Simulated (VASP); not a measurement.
# Al4Ga3 (P-42m) in VASP: single point with PBE

Aim: the single point of Al4Ga3 with PBE.

Program: VASP 6.6.1. These are calculated values, not measurements. Logs are shortened: lines on timing, memory, paths and dates and some standing lists are left out, and cuts for length are marked.

**1. The cell of the first run**

The structure is tetragonal, space group P-42m (No. 111). The conventional cell has a = 4.987 Å, b = 4.987 Å, c = 6.513 Å, α = 90.00°, β = 90.00°, γ = 90.00°. Al (site symmetry m) has 3 Ga at 2.46 to 3.06 Å and 3 Al at 2.67 to 2.93 Å within 3.2 Å. Ga (site symmetry -42m) has 4 Al at 3.06 Å and 6 Ga at 3.26 to 3.53 Å within 4.0 Å. Ga (site symmetry -42m) has 4 Al at 2.46 Å and 2 Ga at 3.26 Å within 3.3 Å. Within 3.3 Å of Ga (site symmetry -42m) lie 4 Al at 2.52 Å.

The cell was generated, and may not be a known phase.

**2. Single point, PBE**

INCAR reads:

```
PREC = Accurate
ENCUT = 500
EDIFF = 1E-6
ISMEAR = 0
SIGMA = 0.2
LREAL = F
LASPH = T
NELM = 120
ALGO = Normal
ISIF = 2
LWAVE = F
LCHARG = F
GGA = PE
NBANDS = 34
GGA_COMPAT = F
```

KPOINTS reads:

```
Automatic mesh
0
Gamma
  4 4 3
```

POSCAR reads:

```
Al4Ga3
1.0
    4.9873936137      0.0000000000      0.0000000000
    0.0000000000      4.9873936137      0.0000000000
    0.0000000000      0.0000000000      6.5132099311
Al Ga
4 3
Direct
    0.3107200371      0.3107200371      0.3279638960
    0.6892799629      0.6892799629      0.3279638960
    0.6892799629      0.3107200371      0.6720361040
    0.3107200371      0.6892799629      0.6720361040
    0.0000000000      0.0000000000      0.0000000000
    0.0000000000      0.0000000000      0.5000000000
    0.5000000000      0.5000000000      0.0000000000
```

Potentials or basis: VASP PAW PBE potentials, release 64 (Al, Ga_d).

Command:

```
> cat potpaw_PBE.64/Al/POTCAR potpaw_PBE.64/Ga_d/POTCAR > POTCAR
> mpirun -np 1 vasp_std > vasp.out
```

OUTCAR:

```text
PREC = Accurate
   ENCUT = 500
   EDIFF = 1E-6
   ISMEAR = 0
   LREAL = F
   LASPH = T
   NELM = 120
   ISIF = 2
   GGA = PE

 ion  position               nearest neighbor table
   1  0.311  0.311  0.328-   6 2.46   7 2.52   2 2.67   3 2.93   4 2.93   5 3.06
   2  0.689  0.689  0.328-   6 2.46   7 2.52   1 2.67   3 2.93   4 2.93   5 3.06
   3  0.689  0.311  0.672-   6 2.46   7 2.52   4 2.67   2 2.93   1 2.93   5 3.06
   4  0.311  0.689  0.672-   6 2.46   7 2.52   3 2.67   2 2.93   1 2.93   5 3.06
   5  0.000  0.000  0.000-   1 3.06   2 3.06   3 3.06   4 3.06
   6  0.000  0.000  0.500-   1 2.46   2 2.46   3 2.46   4 2.46
   7  0.500  0.500  0.000-   1 2.52   2 2.52   3 2.52   4 2.52

  LATTYP: Found a simple tetragonal cell.
 ALAT       =     4.9873936137
 C/A-ratio  =     1.3059346095

  Lattice vectors:

 A1 = (   4.9873936137,   0.0000000000,   0.0000000000)
 A2 = (   0.0000000000,   4.9873936137,   0.0000000000)
 A3 = (   0.0000000000,   0.0000000000,   6.5132099311)

Analysis of symmetry for initial positions (statically):
=====================================================================
 Subroutine PRICEL returns:
 Original cell was already a primitive cell.

 Routine SETGRP: Setting up the symmetry group for a
 simple tetragonal supercell.

 Subroutine GETGRP returns: Found  8 space group operations
 (whereof  8 operations were pure point group operations)
 out of a pool of 16 trial point group operations.

The static configuration has the point symmetry D_2d.

Analysis of symmetry for dynamics (positions and initial velocities):
=====================================================================
 Subroutine PRICEL returns:
 Original cell was already a primitive cell.

 Routine SETGRP: Setting up the symmetry group for a
 simple tetragonal supercell.

 Subroutine GETGRP returns: Found  8 space group operations
 (whereof  8 operations were pure point group operations)
 out of a pool of 16 trial point group operations.

The dynamic configuration has the point symmetry D_2d.

 Subroutine INISYM returns: Found  8 space group operations
 (whereof  8 operations are pure point group operations),
 and found     1 'primitive' translations

----------------------------------------------------------------------------------------

                                     Primitive cell

  volume of cell :     162.0102

  direct lattice vectors                    reciprocal lattice vectors
     4.987393614  0.000000000  0.000000000     0.200505530  0.000000000  0.000000000
     0.000000000  4.987393614  0.000000000     0.000000000  0.200505530  0.000000000
     0.000000000  0.000000000  6.513209931     0.000000000  0.000000000  0.153534127

  length of vectors
     4.987393614  4.987393614  6.513209931     0.200505530  0.200505530  0.153534127

  position of ions in fractional coordinates (direct lattice)
     0.310720037  0.310720037  0.327963896
     0.689279963  0.689279963  0.327963896
     0.689279963  0.310720037  0.672036104
     0.310720037  0.689279963  0.672036104
     0.000000000  0.000000000  0.000000000
     0.000000000  0.000000000  0.500000000
     0.500000000  0.500000000  0.000000000

  ion indices of the primitive-cell ions
   primitive index   ion index
                 1           1
                 2           2
                 3           3
                 4           4
                 5           5
                 6           6
                 7           7

----------------------------------------------------------------------------------------

 KPOINTS: Automatic mesh

Automatic generation of k-mesh.
 Grid dimensions read from file:
 generate k-points for:    4    4    3

 Generating k-lattice:

  Cartesian coordinates                     Fractional coordinates (reciprocal lattice)
     0.050126383  0.000000000  0.000000000     0.250000000  0.000000000  0.000000000
     0.000000000  0.050126383  0.000000000     0.000000000  0.250000000  0.000000000
     0.000000000  0.000000000  0.051178042     0.000000000  0.000000000  0.333333333

  Length of vectors
     0.050126383  0.050126383  0.051178042

  Shift w.r.t. Gamma in fractional coordinates (k-lattice)
     0.000000000  0.000000000  0.000000000

 Subroutine IBZKPT returns following result:
 ===========================================

 Found     12 irreducible k-points:

 Following reciprocal coordinates:
            Coordinates               Weight
  0.000000  0.000000  0.000000      1.000000
  0.250000  0.000000  0.000000      4.000000
  0.500000  0.000000  0.000000      2.000000
  0.250000  0.250000  0.000000      4.000000
  0.500000  0.250000  0.000000      4.000000
  0.500000  0.500000  0.000000      1.000000
  0.000000  0.000000  0.333333      2.000000
  0.250000  0.000000  0.333333      8.000000
  0.500000  0.000000  0.333333      4.000000
  0.250000  0.250000  0.333333      8.000000
  0.500000  0.250000  0.333333      8.000000
  0.500000  0.500000  0.333333      2.000000
   k-points           NKPTS =     12   k-points in BZ     NKDIM =     12   number of bands    NBANDS=     34
   number of dos      NEDOS =    301   number of ions     NIONS =      7
   total plane-waves  NPLWV =  62208
   dimension x,y,z NGX =    36 NGY =   36 NGZ =   48
   dimension x,y,z NGXF=    72 NGYF=   72 NGZF=   96
   ions per type =               4   3
   NGX,Y,Z   is equivalent  to a cutoff of  12.00, 12.00, 12.25 a.u.
   NGXF,Y,Z  is equivalent  to a cutoff of  24.00, 24.00, 24.50 a.u.
 SYSTEM =  unknown system
   PREC   = accura    normal or accurate (medium, high low for compatibility)
   ISTART =      0    job   : 0-new  1-cont  2-samecut
   ICHARG =      2    charge: 1-file 2-atom 10-const
   ISPIN  =      1    spin polarized calculation?
   LNONCOLLINEAR =      F non collinear calculations
   LSORBIT =      F    spin-orbit coupling
   LASPH  =      T    aspherical Exc in radial PAW
   ENCUT  =  500.0 eV  36.75 Ry    6.06 a.u.   9.09  9.09 11.88*2*pi/ulx,y,z
   NELM   =    120;   NELMIN=  2; NELMDL= -5     # of ELM steps
   EDIFF  = 0.1E-05   stopping-criterion for ELM
   LREAL  =      F    real-space projection
   EDIFFG = 0.1E-04   stopping-criterion for IOM
   NSW    =      0    number of steps for IOM
   IBRION =     -1    ionic relax: 0-MD 1-quasi-New 2-CG
   NFREE  =      0    steps in history (QN), initial steepest desc. (CG)
   ISIF   =      2    stress and relaxation
   ISYM   =      2    0-nonsym 1-usesym 2-fastsym
   POTIM  = 0.5000    time-step for ionic-motion
   TEBEG  =    0.0;   TEEND  =   0.0 temperature during run
   PSTRESS=    0.0 pullay stress
   NELECT =      51.0000    total number of electrons
   NUPDOWN=      -1.0000    fix difference up-down
   EMIN   =  10.00;   EMAX   =-10.00  energy-range for DOS
   EFERMI =   0.00;   METHOD = LEGACY
   ISMEAR =     0;   SIGMA  =   0.20  broadening in eV -4-tet -1-fermi 0-gaus
   EFERMI_NEDOS =   21; number of points for ismear=-14 and -15
   IALGO  =     38    algorithm
   IMIX   =      4    mixing-type and parameters
     AMIX     =   0.40;   BMIX     =  1.00
     AMIX_MAG =   1.60;   BMIX_MAG =  1.00
  volume/ion in A,a.u.               =      23.14       156.19
  Fermi-wavevector in a.u.,A,eV,Ry     =   1.113655  2.104503 16.874326  1.240228
  Thomas-Fermi vector in A             =   2.250242
   LORBIT       =      0    0 simple, 1 ext, 2 COOP (PROOUT), +10 PAW based schemes
   GGA     = PE    functional components
   LHFCALC =     F    Hartree Fock is set to
   AEXX    =    0.0000 exact exchange contribution
   IVDW    =     0    specifies the selected vdW correction
   LEPSILON=     F    determine dielectric tensor
   LRPA    =     F    only Hartree local field effects (RPA)
 non-spin polarized calculation
 Gauss-broadening in eV      SIGMA  =   0.20
  energy-cutoff  :      500.00
  volume of cell :      162.01
 maximum number of plane-waves:      4131
   NGX = 19   NGY = 19   NGZ = 23

 number of electron      51.0000009 magnetization

 Free energy of the ion-electron system (eV)
  ---------------------------------------------------
  ext. energy  EPLUGINS =         0.00000000
  ---------------------------------------------------
  free energy    TOTEN  =       -21.09522126 eV

  energy without entropy =      -21.01862464  energy(sigma->0) =      -21.05692295

 E-fermi :   4.1901     XC(G=0):  -9.2489

 val. band max:        4.1900274377   @ k =   0.2500   0.2500   0.3333
 cond. band min:       4.2449957468   @ k =   0.2500   0.0000   0.3333
 fundamental gap:      0.0549683091
 Fermi energy:         4.1900768613

 k-point     1 :       0.0000    0.0000    0.0000
  band No.  band energies     occupation
      1     -10.6199      2.00000
      2     -10.6033      2.00000
      3     -10.6033      2.00000
      4     -10.5870      2.00000
      5     -10.5784      2.00000
      6     -10.5608      2.00000
[... 26 lines left out ...]
     33       7.8325      0.00000
     34       8.2235      0.00000

 k-point     2 :       0.2500    0.0000    0.0000
  band No.  band energies     occupation
      1     -10.6191      2.00000
      2     -10.6034      2.00000
      3     -10.6023      2.00000
      4     -10.5860      2.00000
      5     -10.5728      2.00000
      6     -10.5578      2.00000
[... 26 lines left out ...]
     33       7.7244      0.00000
     34       8.6096      0.00000

 k-point     3 :       0.5000    0.0000    0.0000
  band No.  band energies     occupation
      1     -10.6182      2.00000
      2     -10.6034      2.00000
      3     -10.6013      2.00000
      4     -10.5861      2.00000
      5     -10.5652      2.00000
      6     -10.5547      2.00000
[... 26 lines left out ...]
     33       6.8829      0.00000
     34       8.6783      0.00000
[... 260 lines left out ...]
 k-point    11 :       0.5000    0.2500    0.3333
  band No.  band energies     occupation
      1     -10.6181      2.00000
      2     -10.6042      2.00000
      3     -10.6037      2.00000
      4     -10.5874      2.00000
      5     -10.5681      2.00000
      6     -10.5538      2.00000
[... 26 lines left out ...]
     33       7.4809      0.00000
     34       8.5722      0.00000

 k-point    12 :       0.5000    0.5000    0.3333
  band No.  band energies     occupation
      1     -10.6191      2.00000
      2     -10.6049      2.00000
      3     -10.6049      2.00000
      4     -10.5896      2.00000
      5     -10.5709      2.00000
      6     -10.5528      2.00000
[... 26 lines left out ...]
     33       8.9339      0.00000
     34       9.3451      0.00000

------------------------ aborting loop because EDIFF is reached ----------------------------------------

  FORCE on cell =-STRESS in cart. coord.  units (eV):
  Direction    XX          YY          ZZ          XY          YZ          ZX
  --------------------------------------------------------------------------------------
  -------------------------------------------------------------------------------------
  Total       -0.3044317     -0.3044317     -0.3835317      0.0000000      0.0000000      0.0000000
  in kB       -3.0106345     -3.0106345     -3.7928835      0.0000000      0.0000000      0.0000000
  external PRESSURE =      -3.2713842 kB  Pullay stress =       0.0000000 kB

 VOLUME and BASIS-vectors are now :
 -----------------------------------------------------------------------------
  energy-cutoff  :      500.00
  volume of cell :      162.01
      direct lattice vectors                 reciprocal lattice vectors
     4.987393614  0.000000000  0.000000000     0.200505530  0.000000000  0.000000000
     0.000000000  4.987393614  0.000000000     0.000000000  0.200505530  0.000000000
     0.000000000  0.000000000  6.513209931     0.000000000  0.000000000  0.153534127

 POSITION                                       TOTAL-FORCE (eV/Angst)
 -----------------------------------------------------------------------------------
      1.54968      1.54968      2.13610        -0.007018     -0.007018     -0.023173
      3.43771      3.43771      2.13610         0.007018      0.007018     -0.023173
      3.43771      1.54968      4.37711         0.007018     -0.007018      0.023173
      1.54968      3.43771      4.37711        -0.007018      0.007018      0.023173
      0.00000      0.00000      0.00000         0.000000     -0.000000      0.000000
      0.00000      0.00000      3.25660         0.000000     -0.000000      0.000000
      2.49370      2.49370      0.00000         0.000000      0.000000      0.000000
 -----------------------------------------------------------------------------------
    total drift:                               -0.000000     -0.000000      0.000000

  FREE ENERGIE OF THE ION-ELECTRON SYSTEM (eV)
  ---------------------------------------------------
  free  energy   TOTEN  =       -21.0952212605 eV

  energy  without entropy=      -21.0186246415  energy(sigma->0) =      -21.05692295
```

Run time: 58 s. Hardware: 1 thread of Intel Xeon 8481C, shared host; peak memory 0.26 GiB.

Results:

- Free energy: -21.0952 eV
- Pressure: -0.3 GPa
- Largest force: 0.025 eV/Å
- Band gap on the k mesh: zero (an odd number of electrons rules out a gap without spin polarisation)

Forces on the atoms (eV/Å):
```
Al  -0.007 -0.007 -0.023
Al   0.007  0.007 -0.023
Al   0.007 -0.007  0.023
Al  -0.007  0.007  0.023
Ga   0.000  0.000  0.000
Ga   0.000  0.000  0.000
Ga   0.000  0.000  0.000
```

Stress tensor (GPa, compression positive):
```
-0.30  0.00  0.00
 0.00 -0.30  0.00
 0.00  0.00 -0.38
```

Levels at points of the mesh, in eV from the Fermi level:
| k point | band 23 | band 24 | band 25 | band 26 | band 27 | band 28 | band 29 | band 30 |
| --- | --- | --- | --- | --- | --- | --- | --- | --- |
| (0.00, 0.00, 0.00) | -1.81 | -1.10 | -0.31 | -0.31 | 1.43 | 1.43 | 2.15 | 2.52 |
| (0.50, 0.00, 0.00) | -1.93 | -1.72 | -1.25 | 1.10 | 1.32 | 1.57 | 1.81 | 1.91 |
| (0.50, 0.50, 0.00) | -2.67 | -1.75 | -1.75 | -0.78 | -0.78 | 3.53 | 3.53 | 4.47 |

The gap in the log of VASP goes by the Fermi energy; the results here count the filled bands.